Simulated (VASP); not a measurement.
# TiO (P-62m) in VASP: single point with r2SCAN

Aim: the single point of TiO with r2SCAN.

Everything below comes from runs of VASP 6.6.1. Logs are shortened: lines on timing, memory, paths and dates and some standing lists are left out, and cuts for length are marked.

### Step 1. The cell of the first run

Symmetry: P-62m, No. 189, hexagonal system. Conventional cell: a = 4.989 Å, b = 4.989 Å, c = 2.873 Å, α = 90.00°, β = 90.00°, γ = 120.00°. Ti (site symmetry -6) has 6 O at 2.10 Å and 5 Ti at 2.87 to 2.88 Å within 2.9 Å. Ti (site symmetry -62m) has 3 O at 1.97 Å within 2.6 Å. Within 2.7 Å of O (site symmetry m2m) lie 5 Ti at 1.97 to 2.10 Å and 4 O at 2.66 Å.

### Step 2. Single point, r2SCAN

File POSCAR:

```
TiO
1.0
    4.9890877700      0.0000000000      0.0000000000
   -2.4945438900      4.3206767500      0.0000000000
    0.0000000000      0.0000000000      2.8733134400
Ti O
3 3
Direct
    0.6666666700      0.3333333300      0.5000000000
    0.3333333300      0.6666666700      0.5000000000
    0.0000000000      0.0000000000      0.0000000000
    0.6055592400      0.6055592400      0.0000000000
    0.3944407600      0.0000000000      0.0000000000
    0.0000000000      0.3944407600      0.0000000000
```

File INCAR.step1:

```
  PREC = Accurate
  ENCUT = 660
  ISMEAR = 0
  SIGMA = 0.1
  LREAL = F
  LASPH = T
  NELM = 120
  NBANDS = 36
  GGA = PE
  ALGO = Normal
  EDIFF = 1E-5
  LWAVE = T
  LCHARG = F
  GGA_COMPAT = F
```

File INCAR.step2:

```
  PREC = Accurate
  ENCUT = 660
  EDIFF = 1E-6
  ISMEAR = 0
  SIGMA = 0.1
  LREAL = F
  LASPH = T
  NELM = 120
  ALGO = Normal
  ISIF = 2
  LWAVE = F
  LCHARG = F
  METAGGA = R2SCAN
  LMIXTAU = T
  NBANDS = 36
  ISTART = 1
  GGA_COMPAT = F
```

File KPOINTS:

```
regular mesh
0
Gamma
  6 6 6
```

Potentials or basis: VASP PAW PBE potentials, release 64 (Ti_sv, O).

Launch:

```bash
$ cat potpaw_PBE.64/Ti_sv/POTCAR potpaw_PBE.64/O/POTCAR > POTCAR
$ cp INCAR.step1 INCAR
$ mpirun -np 1 vasp_std > vasp.out
$ cp INCAR.step2 INCAR
$ mpirun -np 1 vasp_std > vasp.out
```

OUTCAR:

```text
PREC = Accurate
   ENCUT = 660
   EDIFF = 1E-6
   ISMEAR = 0
   LREAL = F
   LASPH = T
   NELM = 120
   ISIF = 2
   METAGGA = R2SCAN
   ISTART = 1

 ion  position               nearest neighbor table
   1  0.667  0.333  0.500-   6 2.10   6 2.10   5 2.10   5 2.10   4 2.10   4 2.10   2 2.88   2 2.88
                             2 2.88
   2  0.333  0.667  0.500-   5 2.10   5 2.10   6 2.10   6 2.10   4 2.10   4 2.10   1 2.88   1 2.88
                             1 2.88
   3  0.000  0.000  0.000-   4 1.97   5 1.97   6 1.97
   4  0.606  0.606  0.000-   3 1.97   2 2.10   2 2.10   1 2.10   1 2.10
   5  0.394  0.000  0.000-   3 1.97   2 2.10   2 2.10   1 2.10   1 2.10
   6  0.000  0.394  0.000-   3 1.97   1 2.10   1 2.10   2 2.10   2 2.10

  LATTYP: Found a hexagonal cell.
 ALAT       =     4.9890877700
 C/A-ratio  =     0.5759196014

  Lattice vectors:

 A1 = (   4.9890877700,   0.0000000000,   0.0000000000)
 A2 = (  -2.4945438900,   4.3206767500,   0.0000000000)
 A3 = (   0.0000000000,   0.0000000000,   2.8733134400)

Analysis of symmetry for initial positions (statically):
=====================================================================
 Subroutine PRICEL returns:
 Original cell was already a primitive cell.

 Routine SETGRP: Setting up the symmetry group for a
 hexagonal supercell.

 Subroutine GETGRP returns: Found 12 space group operations
 (whereof 12 operations were pure point group operations)
 out of a pool of 24 trial point group operations.

The static configuration has the point symmetry D_3h.

Analysis of symmetry for dynamics (positions and initial velocities):
=====================================================================
 Subroutine PRICEL returns:
 Original cell was already a primitive cell.

 Routine SETGRP: Setting up the symmetry group for a
 hexagonal supercell.

 Subroutine GETGRP returns: Found 12 space group operations
 (whereof 12 operations were pure point group operations)
 out of a pool of 24 trial point group operations.

The dynamic configuration has the point symmetry D_3h.

 Subroutine INISYM returns: Found 12 space group operations
 (whereof 12 operations are pure point group operations),
 and found     1 'primitive' translations

----------------------------------------------------------------------------------------

                                     Primitive cell

  volume of cell :      61.9378

  direct lattice vectors                    reciprocal lattice vectors
     4.989087770  0.000000000  0.000000000     0.200437444  0.115722612  0.000000000
    -2.494543890  4.320676750  0.000000000     0.000000000  0.231445224  0.000000000
     0.000000000  0.000000000  2.873313440     0.000000000  0.000000000  0.348030252

  length of vectors
     4.989087770  4.989087772  2.873313440     0.231445225  0.231445224  0.348030252

  position of ions in fractional coordinates (direct lattice)
     0.666666670  0.333333330  0.500000000
     0.333333330  0.666666670  0.500000000
     0.000000000  0.000000000  0.000000000
     0.605559240  0.605559240  0.000000000
     0.394440760  0.000000000  0.000000000
     0.000000000  0.394440760  0.000000000

  ion indices of the primitive-cell ions
   primitive index   ion index
                 1           1
                 2           2
                 3           3
                 4           4
                 5           5
                 6           6

----------------------------------------------------------------------------------------

 KPOINTS: regular mesh

Automatic generation of k-mesh.
 Grid dimensions read from file:
 generate k-points for:    6    6    6

 Generating k-lattice:

  Cartesian coordinates                     Fractional coordinates (reciprocal lattice)
     0.033406241  0.019287102  0.000000000     0.166666667  0.000000000  0.000000000
     0.000000000  0.038574204  0.000000000     0.000000000  0.166666667  0.000000000
     0.000000000  0.000000000  0.058005042     0.000000000  0.000000000  0.166666667

  Length of vectors
     0.038574204  0.038574204  0.058005042

  Shift w.r.t. Gamma in fractional coordinates (k-lattice)
     0.000000000  0.000000000  0.000000000

 Subroutine IBZKPT returns following result:
 ===========================================

 Found     28 irreducible k-points:

 Following reciprocal coordinates:
            Coordinates               Weight
  0.000000  0.000000  0.000000      1.000000
  0.166667  0.000000  0.000000      6.000000
  0.333333 -0.000000  0.000000      6.000000
  0.500000  0.000000  0.000000      3.000000
  0.166667  0.166667  0.000000      6.000000
  0.333333  0.166667  0.000000     12.000000
[... 16 lines left out ...]
  0.166667  0.000000  0.500000      6.000000
  0.333333 -0.000000  0.500000      6.000000
 [... further k-points ...]
   k-points           NKPTS =     28   k-points in BZ     NKDIM =     28   number of bands    NBANDS=     36
   number of dos      NEDOS =    301   number of ions     NIONS =      6
   total plane-waves  NPLWV =  42336
   dimension x,y,z NGX =    42 NGY =   42 NGZ =   24
   dimension x,y,z NGXF=    84 NGYF=   84 NGZF=   48
   ions per type =               3   3
   NGX,Y,Z   is equivalent  to a cutoff of  14.00, 14.00, 13.89 a.u.
   NGXF,Y,Z  is equivalent  to a cutoff of  27.99, 27.99, 27.77 a.u.
 SYSTEM =  unknown system
   PREC   = accura    normal or accurate (medium, high low for compatibility)
   ISTART =      1    job   : 0-new  1-cont  2-samecut
   ICHARG =      0    charge: 1-file 2-atom 10-const
   ISPIN  =      1    spin polarized calculation?
   LNONCOLLINEAR =      F non collinear calculations
   LSORBIT =      F    spin-orbit coupling
   LASPH  =      T    aspherical Exc in radial PAW
   ENCUT  =  660.0 eV  48.51 Ry    6.96 a.u.  10.45 10.45  6.02*2*pi/ulx,y,z
   NELM   =    120;   NELMIN=  2; NELMDL=  0     # of ELM steps
   EDIFF  = 0.1E-05   stopping-criterion for ELM
   LREAL  =      F    real-space projection
   EDIFFG = 0.1E-04   stopping-criterion for IOM
   NSW    =      0    number of steps for IOM
   IBRION =     -1    ionic relax: 0-MD 1-quasi-New 2-CG
   NFREE  =      0    steps in history (QN), initial steepest desc. (CG)
   ISIF   =      2    stress and relaxation
   ISYM   =      2    0-nonsym 1-usesym 2-fastsym
   POTIM  = 0.5000    time-step for ionic-motion
   TEBEG  =    0.0;   TEEND  =   0.0 temperature during run
   PSTRESS=    0.0 pullay stress
   NELECT =      54.0000    total number of electrons
   NUPDOWN=      -1.0000    fix difference up-down
   EMIN   =  10.00;   EMAX   =-10.00  energy-range for DOS
   EFERMI =   0.00;   METHOD = LEGACY
   ISMEAR =     0;   SIGMA  =   0.10  broadening in eV -4-tet -1-fermi 0-gaus
   EFERMI_NEDOS =   21; number of points for ismear=-14 and -15
   IALGO  =     38    algorithm
   IMIX   =      4    mixing-type and parameters
     AMIX     =   0.40;   BMIX     =  1.00
     AMIX_MAG =   1.60;   BMIX_MAG =  1.00
  volume/ion in A,a.u.               =      10.32        69.66
  Fermi-wavevector in a.u.,A,eV,Ry     =   1.563942  2.955423 33.278709  2.445916
  Thomas-Fermi vector in A             =   2.666639
   LORBIT       =      0    0 simple, 1 ext, 2 COOP (PROOUT), +10 PAW based schemes
   METAGGA = R2SCAN    functional components
   LHFCALC =     F    Hartree Fock is set to
   AEXX    =    0.0000 exact exchange contribution
   IVDW    =     0    specifies the selected vdW correction
   LEPSILON=     F    determine dielectric tensor
   LRPA    =     F    only Hartree local field effects (RPA)
 non-spin polarized calculation
 Gauss-broadening in eV      SIGMA  =   0.10
  energy-cutoff  :      660.00
  volume of cell :       61.94
 maximum number of plane-waves:      2436
 NGX is ok and might be reduce to    42

 number of electron      54.0000016 magnetization

 Free energy of the ion-electron system (eV)
  ---------------------------------------------------
  ext. energy  EPLUGINS =         0.00000000
  ---------------------------------------------------
  free energy    TOTEN  =       -73.66946018 eV

  energy without entropy =      -73.66593030  energy(sigma->0) =      -73.66769524

 E-fermi :  10.7603     XC(G=0): -13.2821

 val. band max:       10.5392771751   @ k =   0.1667   0.1667   0.5000
 cond. band min:      10.8118527509   @ k =   0.1667   0.0000   0.0000
 fundamental gap:      0.2725755758
 Fermi energy:        10.7603045775

 k-point     1 :       0.0000    0.0000    0.0000
  band No.  band energies     occupation
      1     -49.9652      2.00000
      2     -49.8848      2.00000
      3     -49.4316      2.00000
      4     -25.4010      2.00000
      5     -25.4010      2.00000
      6     -25.1008      2.00000
[... 28 lines left out ...]
     35      12.6774      0.00000
     36      12.9271      0.00000

 k-point     2 :       0.1667    0.0000    0.0000
  band No.  band energies     occupation
      1     -49.9602      2.00000
      2     -49.8894      2.00000
      3     -49.4320      2.00000
      4     -25.4215      2.00000
      5     -25.3966      2.00000
      6     -25.0789      2.00000
[... 28 lines left out ...]
     35      12.7500      0.00000
     36      13.2829      0.00000

 k-point     3 :       0.3333   -0.0000    0.0000
  band No.  band energies     occupation
      1     -49.9475      2.00000
      2     -49.9015      2.00000
      3     -49.4328      2.00000
      4     -25.4565      2.00000
      5     -25.3568      2.00000
      6     -25.0954      2.00000
[... 28 lines left out ...]
     35      12.9283      0.00000
     36      13.0616      0.00000

 k-point     4 :       0.5000    0.0000    0.0000
  band No.  band energies     occupation
      1     -49.9374      2.00000
      2     -49.9113      2.00000
      3     -49.4332      2.00000
      4     -25.4718      2.00000
      5     -25.3031      2.00000
      6     -25.1589      2.00000
[... 28 lines left out ...]
     35      12.9347      0.00000
     36      13.0996      0.00000

 k-point     5 :       0.1667    0.1667    0.0000
  band No.  band energies     occupation
      1     -49.9512      2.00000
      2     -49.8979      2.00000
      3     -49.4326      2.00000
      4     -25.4369      2.00000
      5     -25.3839      2.00000
      6     -25.0849      2.00000
[... 655 lines left out ...]
 k-point    22 :       0.0000    0.0000    0.5000
  band No.  band energies     occupation
      1     -49.9063      2.00000
      2     -49.8334      2.00000
      3     -49.3850      2.00000
      4     -25.6724      2.00000
      5     -25.4346      2.00000
      6     -25.2486      2.00000
[... 28 lines left out ...]
     35      12.8751      0.00000
     36      12.8751      0.00000

 k-point    23 :       0.1667    0.0000    0.5000
  band No.  band energies     occupation
      1     -49.9020      2.00000
      2     -49.8377      2.00000
      3     -49.3849      2.00000
      4     -25.6668      2.00000
      5     -25.4499      2.00000
      6     -25.2550      2.00000
[... 28 lines left out ...]
     35      13.0635      0.00000
     36      13.1371      0.00000

 k-point    24 :       0.3333   -0.0000    0.5000
  band No.  band energies     occupation
      1     -49.8909      2.00000
      2     -49.8488      2.00000
      3     -49.3849      2.00000
      4     -25.6476      2.00000
      5     -25.4892      2.00000
      6     -25.2670      2.00000
[... 28 lines left out ...]
     35      13.3110      0.00000
     36      13.5736      0.00000

 [... further k-points ...]

------------------------ aborting loop because EDIFF is reached ----------------------------------------

  FORCE on cell =-STRESS in cart. coord.  units (eV):
  Direction    XX          YY          ZZ          XY          YZ          ZX
  --------------------------------------------------------------------------------------
  -------------------------------------------------------------------------------------
  Total       -0.0940884     -0.0940884      0.0987125      0.0000000      0.0000000      0.0000000
  in kB       -2.4338319     -2.4338319      2.5534478      0.0000000      0.0000000      0.0000000
  external PRESSURE =      -0.7714053 kB  Pullay stress =       0.0000000 kB

 VOLUME and BASIS-vectors are now :
 -----------------------------------------------------------------------------
  energy-cutoff  :      660.00
  volume of cell :       61.94
      direct lattice vectors                 reciprocal lattice vectors
     4.989087770  0.000000000  0.000000000     0.200437444  0.115722612  0.000000000
    -2.494543890  4.320676750  0.000000000     0.000000000  0.231445224  0.000000000
     0.000000000  0.000000000  2.873313440     0.000000000  0.000000000  0.348030252

 POSITION                                       TOTAL-FORCE (eV/Angst)
 -----------------------------------------------------------------------------------
      2.49454      1.44023      1.43666         0.000000      0.000000     -0.000000
     -0.00000      2.88045      1.43666        -0.000000      0.000000     -0.000000
      0.00000      0.00000      0.00000         0.000000      0.000000     -0.000000
      1.51059      2.61643      0.00000        -0.000012     -0.000022      0.000000
      1.96790      0.00000      0.00000         0.000025     -0.000000      0.000000
     -0.98395      1.70425      0.00000        -0.000012      0.000022     -0.000000
 -----------------------------------------------------------------------------------
    total drift:                               -0.000001     -0.000002      0.000000

  FREE ENERGIE OF THE ION-ELECTRON SYSTEM (eV)
  ---------------------------------------------------
  free  energy   TOTEN  =       -73.6694601830 eV

  energy  without entropy=      -73.6659302982  energy(sigma->0) =      -73.66769524
```

Wall time 5.3 min (1 thread of Intel Xeon 8481C, shared host); peak memory 0.25 GiB.

What came out:

```yaml
Free_energy: -73.6695 eV
Pressure: -0.1 GPa
Band_gap_on_the_k_mesh: zero (bands 27 and 28 overlap by 1.33 eV)
```

Caveat: the k points lie up to 0.36 Å⁻¹ apart, too coarse for converged energies and pressures of a metal; the PAW data sets were made with another functional, which shifts forces and pressure a little; semilocal functionals often make such compounds metallic where correlation or magnetic order opens a gap, which also shifts bond lengths.

The gap in the log of VASP goes by the Fermi energy; the results here count the filled bands.